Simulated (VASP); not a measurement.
Input of a VASP 6.6.1 run:

File POSCAR:

```
Co2O
1.0
    2.8058730000      0.0000000000      0.0000000000
    0.0000000000      4.5287290000      0.0000000000
    0.0000000000      0.0000000000      4.2717900000
Co O
4 2
Direct
    0.0000000000      0.3250000000      0.2610000000
    0.5000000000      0.1750000000      0.7610000000
    0.0000000000      0.6750000000      0.7390000000
    0.5000000000      0.8250000000      0.2390000000
    0.0000000000      0.0000000000      0.0000000000
    0.5000000000      0.5000000000      0.5000000000
```

File INCAR.step1:

```
PREC = Accurate ; ENCUT = 520
ISMEAR = -1 ; SIGMA = 0.1
LREAL = F ; LASPH = T
NELM = 100 ; NBANDS = 33
ISYM = 0 ; GGA = PE
ALGO = Normal ; EDIFF = 1E-4
LWAVE = T ; LCHARG = F
```

File INCAR.step2:

```
PREC = Accurate ; ENCUT = 520
EDIFF = 1E-7 ; ISMEAR = -1
SIGMA = 0.1 ; LREAL = F
LASPH = T ; NELM = 100
ALGO = Normal ; ISIF = 2
LWAVE = F ; LCHARG = F
METAGGA = R2SCAN ; LMIXTAU = T
NBANDS = 33 ; ISYM = 0
ISTART = 1
```

KPOINTS

```
regular mesh
0
Gamma
  6 4 4
```

Potentials or basis: VASP PAW PBE potentials, release 64 (Co, O).

Launch:

```sh
$ cat potpaw_PBE.64/Co/POTCAR potpaw_PBE.64/O/POTCAR > POTCAR
$ cp INCAR.step1 INCAR
$ mpirun -np 1 vasp_std > vasp.out
$ cp INCAR.step2 INCAR
$ mpirun -np 1 vasp_std > vasp.out
```

Q: Predict the band gap on the k mesh.

A: Zero (band 24 reaches 10.96 eV, above the bottom of band 25 at 10.62 eV).

Q: What does it give for the largest force?

A: 0.479 eV/Å.

Forces on the atoms (eV/Å):
```
Co   0.000 -0.133 -0.460
Co   0.000  0.133 -0.460
Co   0.000  0.133  0.460
Co   0.000 -0.133  0.460
O    0.000  0.000  0.000
O    0.000  0.000  0.000
```

Caveat: the k points lie up to 0.37 Å⁻¹ apart; the PAW data sets were made with another functional, which shifts forces and pressure a little; the run has no spin polarisation. With open d or f shells a metallic result of r2SCAN can be an artefact of self-interaction; +U or a hybrid may open a gap.

The r2SCAN single point behind this (6 atoms in its input) needed 7 min on one MPI rank of AMD EPYC 9R14 (Zen 4). The host was shared with other jobs.
